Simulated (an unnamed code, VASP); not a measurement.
**Nb2Si in VASP and in the unnamed code**

```
CELL_PARAMETERS angstrom
3.37871 0.00000 0.00000
-1.68935 2.92605 0.00000
0.00000 0.00000 5.39419
ATOMIC_POSITIONS crystal
Nb 0.33333 0.66667 0.30404
Nb 0.66667 0.33333 0.69596
Si 0.00000 0.00000 0.00000
```

Alike in both runs: functional PBE; k mesh 9 × 9 × 4; occupations gaussian, width 0.1 eV; no spin polarisation.

The unnamed code relaxed the structure, and its values are those at the end. VASP's run is a single point on that final structure, the one shown.

```csv
,VASP,unnamed code
version,VASP 6.6.1,unnamed code
potentials or method,"VASP PAW PBE potentials, release 64 (Nb_sv, Si)","scalar-relativistic, plane waves, PAW"
plane-wave cutoff (eV),520,420
valence electrons in the cell,30,30
```

The unnamed code gave:

```
gap on the k mesh at the Fermi level (eV) : none
pressure (GPa)                            : 0.0
```

Q: Estimate VASP's values.

A: gap on the k mesh at the Fermi level (eV): none; pressure (GPa): -0.2.

A gap of «none» marks a metal or a gap that the smearing closes.

How long it took:

|  | VASP | unnamed code |
| --- | --- | --- |
| wall time | not given | 6.1 s |
| run on | 1 core | 1 thread |
| processor | Intel Xeon 6975P-C (Granite Rapids) | not recorded |
| launch command | `mpirun -np 1 vasp_std > vasp.out` | `dft run input.yaml --threads 1 --pin off --max-ram 1331MiB --backend cpu --events-out ev --progress --plain --runs-dir out` |

Each time is that of a single run on a host shared with other jobs, which can slow it. The unnamed code's time covers its whole relaxation, of 7 steps. The unnamed code was a development build. These times show the scale of the cost.
